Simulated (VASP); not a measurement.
Set up this calculation in VASP 6.6.1, as the native input.

- Task: single point
- Functional: PBE
- Potentials or basis: VASP PAW PBE potentials, release 64 (Yb)
- Cutoff: 520 eV
- k mesh: 13 × 13 × 7
- Occupations: fermi-dirac, width 0.1 eV
- Spin: no spin polarisation
- Dipole correction: no
- Further INCAR settings: ALGO = Normal; EDIFF = 1e-06; NBANDS = 31

The structure of Yb lies in POSCAR:

```
Yb
1.0
    3.2994191108      0.0000000000      0.0000000000
   -1.6497095554      2.8573807677      0.0000000000
    0.0000000000      0.0000000000      5.4074331820
Yb
2
Direct
    0.3333333333      0.6666666667      0.2500000000
    0.6666666667      0.3333333333      0.7500000000
```

This isn't the form of Yb at room conditions, which is fcc.

The input as run:

INCAR

```
  ALGO = Normal
  EDIFF = 1E-6
  ENCUT = 520
  GGA = PE
  ISIF = 2
  ISMEAR = -1
  LASPH = True
  LCHARG = True
  LELF = True
  LREAL = False
  LVHAR = True
  LWAVE = False
  NBANDS = 31
  NELM = 100
  PREC = Accurate
  SIGMA = 0.1
```

KPOINTS

```
k-points
0
Gamma
  13 13 7
```

Potentials or basis: VASP PAW PBE potentials, release 64 (Yb).

The run is started by

```sh
$ cat potpaw_PBE.64/Yb/POTCAR > POTCAR
$ mpirun -np 1 vasp_std > vasp.out
```

It gave:

```
Pressure               : 33.3 GPa
Band gap on the k mesh : zero (bands 24 and 25 overlap by 0.36 eV)
```

Caveat: the cell stands under pressure; spin-orbit coupling is left out, which moves the levels of the heavy elements.

Run time: 3.8 min on 1 thread of Intel(R) Xeon(R) 6975P-C (Granite Rapids) (shared host), peak memory 0.25 GiB.
